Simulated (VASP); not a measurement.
CoS:

```
CELL_PARAMETERS angstrom
3.10980 0.00000 0.00000
0.00000 3.10980 0.00000
0.00000 0.00000 3.10980
ATOMIC_POSITIONS crystal
Co 0.00000 0.00000 0.00000
S 0.50000 0.50000 0.50000
```

Base run:

```yaml
Program: VASP 6.6.1
Functional: LDA
Potentials_or_basis: VASP PAW LDA potentials, release 64 (Co, S)
Cutoff: 600 eV
k_mesh: 6 × 6 × 6
Occupations: gaussian, width 0.05 eV
Spin: collinear spin, ferromagnetic start
Starting_moments: "[2.71, 0.19] μB"
Fixed_moment: 2.7 μB
Hubbard_terms: Co d U = 5.0 eV, J = 0.5 eV
```

Its results: pressure -9.6 GPa; net moment 2.70 μB per cell; site moments Co +2.48; S +0.15 μB.

**Question.** The run is repeated on the same cell with these changes: fixed moment from 2.7 μB to none; moments at the start from [2.71, 0.19] to [2.73, 0.21]. What comes out?

**Answer.** Pressure -9.2 GPa; net moment 2.77 μB per cell; site moments Co +2.51; S +0.16 μB.

Caveats: the cell stands under tension; a cell with one magnetic atom can't hold antiferromagnetic order, which such compounds often take; the total moment is fixed, so each spin has its own Fermi level and the state may be an excited one (at least some runs).

Cost: of two timed runs behind this (LDA+U single point; inputs of 2 atoms), the shorter took 26 s of wall time and the longer 64 s, on one MPI rank of Intel Xeon (Emerald Rapids) or Intel Xeon 8481C. Launch command: `mpirun -np 1 vasp_std > vasp.out`. The hosts were shared, so the times are rough.
